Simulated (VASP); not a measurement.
# MoS2 (P6_3/mmc) in VASP: notebook

MoS2 is run at these levels: LDA; tasks: single point.

Everything below comes from runs of VASP 6.6.1. Logs are shortened: lines on timing, memory, paths and dates and some standing lists are left out, and cuts for length are marked.

## 1. The cell of the first run

Symmetry: P6_3/mmc, No. 194, hexagonal system. Conventional cell: a = 3.060 Å, b = 3.060 Å, c = 12.175 Å, α = 90.00°, β = 90.00°, γ = 120.00°. Mo (site symmetry -6m2) has 6 S at 2.37 Å and 6 Mo at 3.06 Å within 3.1 Å. Within 3.2 Å of S (site symmetry 3m) lie 3 Mo at 2.37 Å and 7 S at 3.06 to 3.15 Å.

## 2. Single point, LDA (in-plane strain -0.02, then relaxed in part)

File INCAR:

```
SYSTEM = MoS2
PREC = Accurate
ENCUT = 500
EDIFF = 1E-6
ISMEAR = 0
SIGMA = 0.01
LREAL = .FALSE.
LASPH = .TRUE.
NELM = 120
ALGO = Normal
ISIF = 2
LWAVE = .FALSE.
LCHARG = .FALSE.
NBANDS = 35
GGA_COMPAT = .FALSE.
```

File KPOINTS:

```
regular mesh
0
G
  6 6 2
  0 0 0
```

File POSCAR:

```
MoS2
1.0
    3.0597251332      0.0000000000      0.0000000000
   -1.5298625666      2.6497996940      0.0000000000
    0.0000000000      0.0000000000     12.1750400313
Mo S
2 4
Direct
    0.3333333333      0.6666666667      0.2500000000
    0.6666666667      0.3333333333      0.7500000000
    0.3333333333      0.6666666667      0.6204829849
    0.6666666667      0.3333333333      0.1204829849
    0.3333333333      0.6666666667      0.8795170151
    0.6666666667      0.3333333333      0.3795170151
```

Potentials or basis: VASP PAW LDA potentials, release 64 (Mo_sv, S).

Started as:

```bash
> cat potpaw_LDA.64/Mo_sv/POTCAR potpaw_LDA.64/S/POTCAR > POTCAR
> mpirun -np 1 vasp_std > vasp.out
```

OUTCAR:

```text
SYSTEM = MoS2
   PREC = Accurate
   ENCUT = 500
   EDIFF = 1E-6
   ISMEAR = 0
   LREAL = .FALSE.
   LASPH = .TRUE.
   NELM = 120
   ISIF = 2

 ion  position               nearest neighbor table
   1  0.333  0.667  0.250-   4 2.37   6 2.37   4 2.37   6 2.37   4 2.37   6 2.37
   2  0.667  0.333  0.750-   3 2.37   5 2.37   3 2.37   5 2.37   3 2.37   5 2.37
   3  0.333  0.667  0.620-   2 2.37   2 2.37   2 2.37
   4  0.667  0.333  0.120-   1 2.37   1 2.37   1 2.37
   5  0.333  0.667  0.880-   2 2.37   2 2.37   2 2.37
   6  0.667  0.333  0.380-   1 2.37   1 2.37   1 2.37

  LATTYP: Found a hexagonal cell.
 ALAT       =     3.0597251332
 C/A-ratio  =     3.9791286803

  Lattice vectors:

 A1 = (   3.0597251332,   0.0000000000,   0.0000000000)
 A2 = (  -1.5298625666,   2.6497996940,   0.0000000000)
 A3 = (   0.0000000000,   0.0000000000,  12.1750400313)

Analysis of symmetry for initial positions (statically):
=====================================================================
 Subroutine PRICEL returns:
 Original cell was already a primitive cell.

 Routine SETGRP: Setting up the symmetry group for a
 hexagonal supercell.

 Subroutine GETGRP returns: Found 24 space group operations
 (whereof 12 operations were pure point group operations)
 out of a pool of 24 trial point group operations.

The static configuration has the point symmetry D_3d.
 The point group associated with its full space group is D_6h.

Analysis of symmetry for dynamics (positions and initial velocities):
=====================================================================
 Subroutine PRICEL returns:
 Original cell was already a primitive cell.

 Routine SETGRP: Setting up the symmetry group for a
 hexagonal supercell.

 Subroutine GETGRP returns: Found 24 space group operations
 (whereof 12 operations were pure point group operations)
 out of a pool of 24 trial point group operations.

The dynamic configuration has the point symmetry D_3d.
 The point group associated with its full space group is D_6h.

 Subroutine INISYM returns: Found 24 space group operations
 (whereof 12 operations are pure point group operations),
 and found     1 'primitive' translations

----------------------------------------------------------------------------------------

                                     Primitive cell

  volume of cell :      98.7111

  direct lattice vectors                    reciprocal lattice vectors
     3.059725133  0.000000000  0.000000000     0.326826743  0.188693508  0.000000000
    -1.529862567  2.649799694  0.000000000     0.000000000  0.377387016  0.000000000
     0.000000000  0.000000000 12.175040031     0.000000000  0.000000000  0.082135254

  length of vectors
     3.059725133  3.059725133 12.175040031     0.377387016  0.377387016  0.082135254

  position of ions in fractional coordinates (direct lattice)
     0.333333333  0.666666667  0.250000000
     0.666666667  0.333333333  0.750000000
     0.333333333  0.666666667  0.620482985
     0.666666667  0.333333333  0.120482985
     0.333333333  0.666666667  0.879517015
     0.666666667  0.333333333  0.379517015

  ion indices of the primitive-cell ions
   primitive index   ion index
                 1           1
                 2           2
                 3           3
                 4           4
                 5           5
                 6           6

----------------------------------------------------------------------------------------

 KPOINTS: regular mesh

Automatic generation of k-mesh.
 Grid dimensions read from file:
 generate k-points for:    6    6    2

 Generating k-lattice:

  Cartesian coordinates                     Fractional coordinates (reciprocal lattice)
     0.054471124  0.031448918  0.000000000     0.166666667  0.000000000  0.000000000
     0.000000000  0.062897836  0.000000000     0.000000000  0.166666667  0.000000000
     0.000000000  0.000000000  0.041067627     0.000000000  0.000000000  0.500000000

  Length of vectors
     0.062897836  0.062897836  0.041067627

  Shift w.r.t. Gamma in fractional coordinates (k-lattice)
     0.000000000  0.000000000  0.000000000

 Subroutine IBZKPT returns following result:
 ===========================================

 Found     14 irreducible k-points:

 Following reciprocal coordinates:
            Coordinates               Weight
  0.000000  0.000000  0.000000      1.000000
  0.166667  0.000000  0.000000      6.000000
  0.333333  0.000000  0.000000      6.000000
  0.500000  0.000000  0.000000      3.000000
  0.166667  0.166667  0.000000      6.000000
  0.333333  0.166667  0.000000     12.000000
  0.333333  0.333333  0.000000      2.000000
  0.000000  0.000000  0.500000      1.000000
  0.166667  0.000000  0.500000      6.000000
  0.333333  0.000000  0.500000      6.000000
  0.500000  0.000000  0.500000      3.000000
  0.166667  0.166667  0.500000      6.000000
  0.333333  0.166667  0.500000     12.000000
  0.333333  0.333333  0.500000      2.000000
   k-points           NKPTS =     14   k-points in BZ     NKDIM =     14   number of bands    NBANDS=     35
   number of dos      NEDOS =    301   number of ions     NIONS =      6
   total plane-waves  NPLWV =  51840
   dimension x,y,z NGX =    24 NGY =   24 NGZ =   90
   dimension x,y,z NGXF=    48 NGYF=   48 NGZF=  180
   ions per type =               2   4
   NGX,Y,Z   is equivalent  to a cutoff of  13.04, 13.04, 12.29 a.u.
   NGXF,Y,Z  is equivalent  to a cutoff of  26.08, 26.08, 24.58 a.u.
 SYSTEM =  MoS2
   PREC   = accura    normal or accurate (medium, high low for compatibility)
   ISTART =      0    job   : 0-new  1-cont  2-samecut
   ICHARG =      2    charge: 1-file 2-atom 10-const
   ISPIN  =      1    spin polarized calculation?
   LNONCOLLINEAR =      F non collinear calculations
   LSORBIT =      F    spin-orbit coupling
   LASPH  =      T    aspherical Exc in radial PAW
   ENCUT  =  500.0 eV  36.75 Ry    6.06 a.u.   5.58  5.58 22.20*2*pi/ulx,y,z
   NELM   =    120;   NELMIN=  2; NELMDL= -5     # of ELM steps
   EDIFF  = 0.1E-05   stopping-criterion for ELM
   LREAL  =      F    real-space projection
   EDIFFG = 0.1E-04   stopping-criterion for IOM
   NSW    =      0    number of steps for IOM
   IBRION =     -1    ionic relax: 0-MD 1-quasi-New 2-CG
   NFREE  =      0    steps in history (QN), initial steepest desc. (CG)
   ISIF   =      2    stress and relaxation
   ISYM   =      2    0-nonsym 1-usesym 2-fastsym
   POTIM  = 0.5000    time-step for ionic-motion
   TEBEG  =    0.0;   TEEND  =   0.0 temperature during run
   PSTRESS=    0.0 pullay stress
   NELECT =      52.0000    total number of electrons
   NUPDOWN=      -1.0000    fix difference up-down
   EMIN   =  10.00;   EMAX   =-10.00  energy-range for DOS
   EFERMI =   0.00;   METHOD = LEGACY
   ISMEAR =     0;   SIGMA  =   0.01  broadening in eV -4-tet -1-fermi 0-gaus
   EFERMI_NEDOS =   21; number of points for ismear=-14 and -15
   IALGO  =     38    algorithm
   IMIX   =      4    mixing-type and parameters
     AMIX     =   0.40;   BMIX     =  1.00
     AMIX_MAG =   1.60;   BMIX_MAG =  1.00
  volume/ion in A,a.u.               =      16.45       111.02
  Fermi-wavevector in a.u.,A,eV,Ry     =   1.322170  2.498539 23.784803  1.748134
  Thomas-Fermi vector in A             =   2.451871
   LORBIT       =      0    0 simple, 1 ext, 2 COOP (PROOUT), +10 PAW based schemes
   GGA     = CA    functional components
   LHFCALC =     F    Hartree Fock is set to
   AEXX    =    0.0000 exact exchange contribution
   IVDW    =     0    specifies the selected vdW correction
   LEPSILON=     F    determine dielectric tensor
   LRPA    =     F    only Hartree local field effects (RPA)
 non-spin polarized calculation
 Gauss-broadening in eV      SIGMA  =   0.01
  energy-cutoff  :      500.00
  volume of cell :       98.71
 maximum number of plane-waves:      2552
 NGX is ok and might be reduce to    24

 number of electron      52.0000001 magnetization

 Free energy of the ion-electron system (eV)
  ---------------------------------------------------
  ext. energy  EPLUGINS =         0.00000000
  ---------------------------------------------------
  free energy    TOTEN  =       -48.87457771 eV

  energy without entropy =      -48.87457771  energy(sigma->0) =      -48.87457771

 E-fermi :   8.4711     XC(G=0): -11.5437

 val. band max:        8.2904822606   @ k =   0.0000   0.0000   0.0000
 cond. band min:       9.1084867394   @ k =   0.1667   0.1667   0.0000
 fundamental gap:      0.8180044789
 Fermi energy:         8.4710944611

 k-point     1 :       0.0000    0.0000    0.0000
  band No.  band energies     occupation
      1     -52.6349      2.00000
      2     -52.6349      2.00000
      3     -27.0783      2.00000
      4     -27.0782      2.00000
      5     -26.6891      2.00000
      6     -26.6891      2.00000
[... 27 lines left out ...]
     34      11.1420      0.00000
     35      14.5154      0.00000

 k-point     2 :       0.1667    0.0000    0.0000
  band No.  band energies     occupation
      1     -52.6188      2.00000
      2     -52.6187      2.00000
      3     -27.0491      2.00000
      4     -27.0489      2.00000
      5     -26.8341      2.00000
      6     -26.8341      2.00000
[... 27 lines left out ...]
     34      11.5428      0.00000
     35      16.0472      0.00000

 k-point     3 :       0.3333    0.0000    0.0000
  band No.  band energies     occupation
      1     -52.5862      2.00000
      2     -52.5862      2.00000
      3     -27.1155      2.00000
      4     -27.1155      2.00000
      5     -26.9901      2.00000
      6     -26.9900      2.00000
[... 27 lines left out ...]
     34      12.3669      0.00000
     35      15.1411      0.00000
[... 343 lines left out ...]
 k-point    13 :       0.3333    0.1667    0.5000
  band No.  band energies     occupation
      1     -52.5699      2.00000
      2     -52.5699      2.00000
      3     -27.1819      2.00000
      4     -27.1819      2.00000
      5     -26.9604      2.00000
      6     -26.9604      2.00000
[... 27 lines left out ...]
     34      12.5338      0.00000
     35      15.1034      0.00000

 k-point    14 :       0.3333    0.3333    0.5000
  band No.  band energies     occupation
      1     -52.5617      2.00000
      2     -52.5617      2.00000
      3     -27.1113      2.00000
      4     -27.1113      2.00000
      5     -27.0517      2.00000
      6     -27.0517      2.00000
[... 27 lines left out ...]
     34      13.0641      0.00000
     35      15.3620      0.00000

------------------------ aborting loop because EDIFF is reached ----------------------------------------

  FORCE on cell =-STRESS in cart. coord.  units (eV):
  Direction    XX          YY          ZZ          XY          YZ          ZX
  --------------------------------------------------------------------------------------
  -------------------------------------------------------------------------------------
  Total        4.0390474      4.0390474      0.0548989     -0.0000000      0.0000000      0.0000000
  in kB       65.5576946     65.5576946      0.8910627     -0.0000000      0.0000000      0.0000000
  external PRESSURE =      44.0021507 kB  Pullay stress =       0.0000000 kB

 VOLUME and BASIS-vectors are now :
 -----------------------------------------------------------------------------
  energy-cutoff  :      500.00
  volume of cell :       98.71
      direct lattice vectors                 reciprocal lattice vectors
     3.059725133  0.000000000  0.000000000     0.326826743  0.188693508  0.000000000
    -1.529862567  2.649799694  0.000000000     0.000000000  0.377387016  0.000000000
     0.000000000  0.000000000 12.175040031     0.000000000  0.000000000  0.082135254

 POSITION                                       TOTAL-FORCE (eV/Angst)
 -----------------------------------------------------------------------------------
     -0.00000      1.76653      3.04376        -0.000000      0.000000      0.000000
      1.52986      0.88327      9.13128         0.000000     -0.000000      0.000000
     -0.00000      1.76653      7.55441        -0.000000     -0.000000     -0.016482
      1.52986      0.88327      1.46689         0.000000      0.000000     -0.016482
     -0.00000      1.76653     10.70815        -0.000000     -0.000000      0.016482
      1.52986      0.88327      4.62063         0.000000      0.000000      0.016482
 -----------------------------------------------------------------------------------
    total drift:                               -0.000000      0.000000     -0.000000

  FREE ENERGIE OF THE ION-ELECTRON SYSTEM (eV)
  ---------------------------------------------------
  free  energy   TOTEN  =       -48.8745777109 eV

  energy  without entropy=      -48.8745777109  energy(sigma->0) =      -48.87457771
```

Wall time 38 s (1 thread of Intel Xeon 8481C, shared host); peak memory 0.19 GiB.

Results:

- Free energy: -48.8746 eV
- Pressure: 4.4 GPa
- Largest force: 0.016 eV/Å
- Band gap on the k mesh: 0.82 eV (least direct gap 2.02 eV)

Forces on the atoms (eV/Å):
```
Mo   0.000  0.000  0.000
Mo   0.000  0.000  0.000
S    0.000  0.000 -0.016
S    0.000  0.000 -0.016
S    0.000  0.000  0.016
S    0.000  0.000  0.016
```

Stress tensor (GPa, compression positive):
```
6.56 0.00 0.00
0.00 6.56 0.00
0.00 0.00 0.09
```

Caveat: the cell differs from its parent crystal (in-plane strain -0.02, then relaxed in part); the stress differs along the axes, from 0 to 7 GPa. A k mesh can miss the band edges.

## 3. Single point, LDA (in-plane strain +0.005, then relaxed in part)

File INCAR:

```
  PREC = Accurate
  ENCUT = 500
  EDIFF = 1E-6
  ISMEAR = 0
  SIGMA = 0.01
  LREAL = F
  LASPH = T
  NELM = 120
  ALGO = Normal
  ISIF = 2
  LWAVE = F
  LCHARG = T
  LELF = T
  LVHAR = T
  NBANDS = 35
  GGA_COMPAT = F
```

File KPOINTS:

```
Automatic mesh
0
Gamma
  6 6 2
```

File POSCAR:

```
MoS2
1.0
    3.1377793458      0.0000000000      0.0000000000
   -1.5688896729      2.7173966250      0.0000000000
    0.0000000000      0.0000000000     12.0437149376
Mo S
2 4
Direct
    0.3333333333      0.6666666667      0.2500000000
    0.6666666667      0.3333333333      0.7500000000
    0.3333333333      0.6666666667      0.6213974576
    0.6666666667      0.3333333333      0.1213974576
    0.3333333333      0.6666666667      0.8786025424
    0.6666666667      0.3333333333      0.3786025424
```

Potentials or basis: VASP PAW LDA potentials, release 64 (Mo_sv, S).

Started as:

```bash
> cat potpaw_LDA.64/Mo_sv/POTCAR potpaw_LDA.64/S/POTCAR > POTCAR
> mpirun -np 1 vasp_std > vasp.out
```

OUTCAR:

```text
PREC = Accurate
   ENCUT = 500
   EDIFF = 1E-6
   ISMEAR = 0
   LREAL = F
   LASPH = T
   NELM = 120
   ISIF = 2

 ion  position               nearest neighbor table
   1  0.333  0.667  0.250-   4 2.38   6 2.38   4 2.38   6 2.38   4 2.38   6 2.38
   2  0.667  0.333  0.750-   3 2.38   5 2.38   3 2.38   5 2.38   3 2.38   5 2.38
   3  0.333  0.667  0.621-   2 2.38   2 2.38   2 2.38
   4  0.667  0.333  0.121-   1 2.38   1 2.38   1 2.38
   5  0.333  0.667  0.879-   2 2.38   2 2.38   2 2.38
   6  0.667  0.333  0.379-   1 2.38   1 2.38   1 2.38

[... 728 lines left out ...]
  -------------------------------------------------------------------------------------
  Total       -0.8745932     -0.8745932      0.0408713     -0.0000000     -0.0000000      0.0000000
  in kB      -13.6452269    -13.6452269      0.6376666     -0.0000000     -0.0000000      0.0000000
  external PRESSURE =      -8.8842624 kB  Pullay stress =       0.0000000 kB

 VOLUME and BASIS-vectors are now :
 -----------------------------------------------------------------------------
  energy-cutoff  :      500.00
  volume of cell :      102.69
      direct lattice vectors                 reciprocal lattice vectors
     3.137779346  0.000000000  0.000000000     0.318696725  0.183999640  0.000000000
    -1.568889673  2.717396625  0.000000000     0.000000000  0.367999279  0.000000000
     0.000000000  0.000000000 12.043714938     0.000000000  0.000000000  0.083030859

 POSITION                                       TOTAL-FORCE (eV/Angst)
 -----------------------------------------------------------------------------------
     -0.00000      1.81160      3.01093         0.000000     -0.000000      0.000000
      1.56889      0.90580      9.03279        -0.000000      0.000000      0.000000
     -0.00000      1.81160      7.48393        -0.000000     -0.000000     -0.015742
      1.56889      0.90580      1.46208        -0.000000      0.000000     -0.015742
     -0.00000      1.81160     10.58164         0.000000     -0.000000      0.015742
      1.56889      0.90580      4.55978        -0.000000      0.000000      0.015742
 -----------------------------------------------------------------------------------
    total drift:                               -0.000000      0.000000     -0.000000

  FREE ENERGIE OF THE ION-ELECTRON SYSTEM (eV)
  ---------------------------------------------------
  free  energy   TOTEN  =       -48.9539733985 eV

  energy  without entropy=      -48.9539733985  energy(sigma->0) =      -48.95397340
```

Run time: 33 s. Hardware: 1 thread of Intel Xeon (Emerald Rapids), shared host; peak memory 0.19 GiB.

Results:

* Free energy: -48.9540 eV
* Pressure: -0.9 GPa
* Largest force: 0.016 eV/Å
* Band gap on the k mesh: 0.72 eV (least direct gap 1.71 eV)

Forces on the atoms (eV/Å):
```
Mo   0.000  0.000  0.000
Mo   0.000  0.000  0.000
S    0.000  0.000 -0.016
S    0.000  0.000 -0.016
S    0.000  0.000  0.016
S    0.000  0.000  0.016
```

Levels at points of the mesh, in eV from the valence-band top:
```csv
k point,band 24,band 25,band 26,band 27,band 28,band 29
"(0.00, 0.00, 0.00)",-1.37,-1.12,0.00,2.06,2.06,2.09
"(0.50, 0.00, 0.00)",-1.60,-1.57,-1.41,1.56,1.62,1.94
"(0.00, 0.00, 0.50)",-2.32,-0.28,-0.28,2.06,2.06,2.06
"(0.50, 0.00, 0.50)",-1.72,-1.48,-1.48,1.59,1.59,2.12
```

Caveat: the cell differs from its parent crystal (in-plane strain +0.005, then relaxed in part). A k mesh can miss the band edges.
